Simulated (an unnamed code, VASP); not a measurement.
One calculation of C, two programs

```
C
1.0
     2.52371    0.00000    0.00000
    -1.26186    2.18560    0.00000
     0.00000    0.00000    4.26044
C
4
Direct
  0.33333 0.66667 0.99954
  0.66667 0.33333 0.49954
  0.33333 0.66667 0.37446
  0.66667 0.33333 0.87446
```

Change from the starting cell: strained cell.

Alike in both runs: functional PBEsol; k mesh 9 × 9 × 6; occupations gaussian, width 0.02 eV; no spin polarisation.

The unnamed code relaxed the structure, and its values are those at the end. VASP's run is a single point on that final structure, the one shown.

|  | VASP | unnamed code |
| --- | --- | --- |
| version | VASP 6.6.1 | unnamed code |
| potentials or method | VASP PAW PBE potentials, release 64 (C) | scalar-relativistic, plane waves, PAW |
| plane-wave cutoff (eV) | 600 | 420 |
| valence electrons in the cell | 16 | 16 |

```csv
,VASP,unnamed code,unnamed code less VASP
gap on the k mesh at the Fermi level (eV),3.22,3.24,+0.018
least direct gap on the mesh (eV),4.81,4.81,+0.004
pressure (GPa),-17.7,-18.0,-0.34
rms of the force components (eV/Å),0.006,0.000,-0.0059
```

VASP's potentials were made for PBE, not for PBEsol, and the unnamed code warns of the same on its side. The functional is the same, so the differences come from potentials, cutoffs and numerics. The unnamed code's warnings: stress scf threshold loose.

How long it took:

- unnamed code: 0.78 s of wall time on 8 threads of an Arm Neoverse V1, started by `dft run input.yaml --threads 8 --pin off --max-ram 22528MiB --backend cpu --events-out ev --progress --plain --runs-dir out`.

Each time is that of a single run on a shared host, so it is rough. The unnamed code's time covers its whole relaxation, of 4 steps. The unnamed code was a development build. These times show the scale of the cost.
